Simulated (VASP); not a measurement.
## Si12NO22 (a cell with a defect): single point with LDA

System: Si12NO22 (a cell with a defect).

```
Si O N
1.0
    -2.48140    4.29791    5.43600
     4.96280    0.00000    5.43600
     4.96280    8.59582    0.00000
Si O N
12 22 1
Direct
  0.08282 0.60019 0.96932
  0.43854 0.92201 0.03047
  0.01958 0.01499 0.25804
  0.12356 0.64741 0.50171
  0.39404 0.88079 0.53154
  0.98625 0.01167 0.73827
  0.60255 0.08050 0.19975
  0.89480 0.44078 0.27938
  0.45460 0.45103 0.46598
  0.57141 0.03493 0.69190
  0.92176 0.41745 0.81347
  0.50569 0.50097 0.01615
  0.31279 0.53702 0.96074
  0.21637 0.97662 0.13134
  0.96725 0.60786 0.14371
  0.51943 0.31670 0.16011
  0.01070 0.22149 0.29355
  0.58946 0.99922 0.07250
  0.17216 0.99178 0.59588
  0.97976 0.58708 0.66342
  0.49987 0.25234 0.59091
  0.98512 0.20124 0.78491
  0.54246 0.87449 0.62308
  0.82901 0.03948 0.20524
  0.67686 0.49635 0.37244
  0.47484 0.97654 0.35850
  0.01236 0.85780 0.41654
  0.35198 0.66176 0.54024
  0.79498 0.01874 0.69088
  0.68596 0.46590 0.87495
  0.43481 0.01550 0.85923
  0.01569 0.81853 0.87373
  0.51419 0.68529 0.06377
  0.01917 0.43371 0.93354
  0.25889 0.48366 0.40682
```

| Quantity | Value |
| --- | --- |
| Program | VASP 6.6.1 |
| Task | single point |
| Functional | LDA |
| Potentials or basis | VASP PAW LDA potentials, release 64 (Si, O, N) |
| Cutoff | 520 eV |
| k mesh | 2 × 2 × 2 |
| Occupations | fermi-dirac, width 0.05 eV |
| Spin | no spin polarisation |
| Dipole correction | no |
| Charge | 1 |
| Further INCAR settings | LREAL = Auto; ALGO = Normal; EDIFF = 1e-06; NBANDS = 116; NELECT = 184.0 |

| Quantity | Value |
| --- | --- |
| Largest force | 0.265 eV/Å |

Forces on the atoms (eV/Å):
```
Si   0.004 -0.011  0.034
Si   0.013  0.002 -0.011
Si  -0.032 -0.009 -0.025
Si   0.026  0.030  0.016
Si  -0.008  0.008 -0.004
Si   0.011 -0.007  0.043
Si  -0.035  0.039 -0.023
Si   0.055 -0.214 -0.146
Si   0.067  0.040 -0.011
Si  -0.006  0.018  0.020
Si  -0.021 -0.025 -0.012
Si  -0.012  0.002 -0.027
O   -0.003  0.038 -0.009
O   -0.026  0.020  0.004
O    0.011 -0.118  0.057
O   -0.015  0.027  0.010
O   -0.039 -0.058 -0.085
O   -0.030  0.003  0.002
O    0.050 -0.031  0.073
O    0.004 -0.014 -0.009
O    0.026  0.083  0.061
O    0.019  0.008  0.008
O    0.000  0.039  0.031
O   -0.048 -0.003 -0.035
O    0.109 -0.119 -0.097
O   -0.024  0.005  0.005
O   -0.015  0.021  0.003
O    0.079  0.122  0.022
O   -0.014  0.033 -0.005
O    0.009 -0.015 -0.001
O   -0.001  0.017 -0.022
O   -0.043 -0.021  0.046
O   -0.025  0.039 -0.004
O   -0.004 -0.004 -0.014
N   -0.083  0.053  0.102
```

Levels at points of the mesh, in eV from the Fermi level:
```tsv
k point	band 89	band 90	band 91	band 92	band 93	band 94	band 95	band 96
(0.00, 0.00, 0.00)	-2.80	-2.67	-1.89	-1.18	1.08	2.88	3.95	4.76
(0.50, 0.00, 0.00)	-2.77	-2.60	-1.92	-1.19	1.47	3.35	3.91	4.56
(0.00, 0.50, 0.00)	-2.79	-2.61	-1.89	-1.18	1.25	3.36	3.96	4.50
(0.50, 0.50, 0.00)	-2.68	-2.63	-1.92	-1.21	1.52	3.45	4.34	4.53
(0.00, 0.00, 0.50)	-2.79	-2.72	-1.91	-1.18	1.17	3.17	3.55	4.59
(0.50, 0.00, 0.50)	-2.79	-2.59	-1.88	-1.19	1.48	3.34	4.19	4.43
(0.00, 0.50, 0.50)	-2.80	-2.64	-1.91	-1.18	1.26	3.36	4.09	4.46
(0.50, 0.50, 0.50)	-2.71	-2.65	-1.88	-1.21	1.52	3.38	4.37	4.66
```

Run time: 71 s on 1 × NVIDIA H100 80GB with 1 thread of AMD EPYC 7R13 Processor (Zen 3), with other jobs on the host, peak memory 1.6 GiB.

Caveat: the k points lie up to 0.47 Å⁻¹ apart; the cell carries a net charge on a neutralising background, which shifts energy and pressure; the cell is charged against a uniform background, so pressure and absolute levels hang on convention.
